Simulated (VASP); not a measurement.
A run of VASP 6.6.1 is set up as follows.

Contents of INCAR:

```
SYSTEM = MoS2
  PREC = Accurate
  ENCUT = 400
  EDIFF = 1E-6
  ISMEAR = 0
  SIGMA = 0.04
  LREAL = .False.
  LASPH = .True.
  NELM = 120
  ALGO = Normal
  ISIF = 2
  LWAVE = .False.
  LCHARG = .False.
  LDIPOL = .True.
  IDIPOL = 3
  DIPOL = 0.5 0.5 0.627
  GGA = PS
  IVDW = 12
  NBANDS = 20
  GGA_COMPAT = .False.
  NELMDL = -8
```

KPOINTS

```
regular mesh
0
Gamma
  12 12 1
  0 0 0
```

Contents of POSCAR:

```
MoS2
1.0
    3.1167713239      0.0000000000      0.0000000000
   -1.5583856620      2.6992031443      0.0000000000
    0.0000000000      0.0000000000     25.0818443209
S Mo
2 1
Direct
    0.3333333333      0.6666666667      0.5630553133
    0.3333333333      0.6666666667      0.6901930244
    0.6666666667      0.3333333333      0.6278867170
```

Potentials or basis: VASP PAW PBE potentials, release 64 (S, Mo_sv).

The run is started by

```console
$ cat potpaw_PBE.64/S/POTCAR potpaw_PBE.64/Mo_sv/POTCAR > POTCAR
$ mpirun -np 1 vasp_std > vasp.out
```

**Question.** What does it give for the dispersion energy per atom?

**Answer.** -0.249 eV.

**Question.** Estimate the largest force.

**Answer.** 1.025 eV/Å.

**Question.** Estimate the band gap on the k mesh.

**Answer.** 1.79 eV, indirect (least direct gap 1.95 eV).

Forces on the atoms (eV/Å):
```
S    0.000  0.000  1.025
S    0.000  0.000 -0.081
Mo   0.000  0.000 -0.944
```

Caveat: the PAW data sets were made with another functional, which shifts forces and pressure a little.

Time and hardware: the PBEsol+D3(BJ) single point behind this (3 atoms in its input) took 2.5 min of wall time on one MPI rank of AMD EPYC 7R13. The host was shared, so the time is rough.
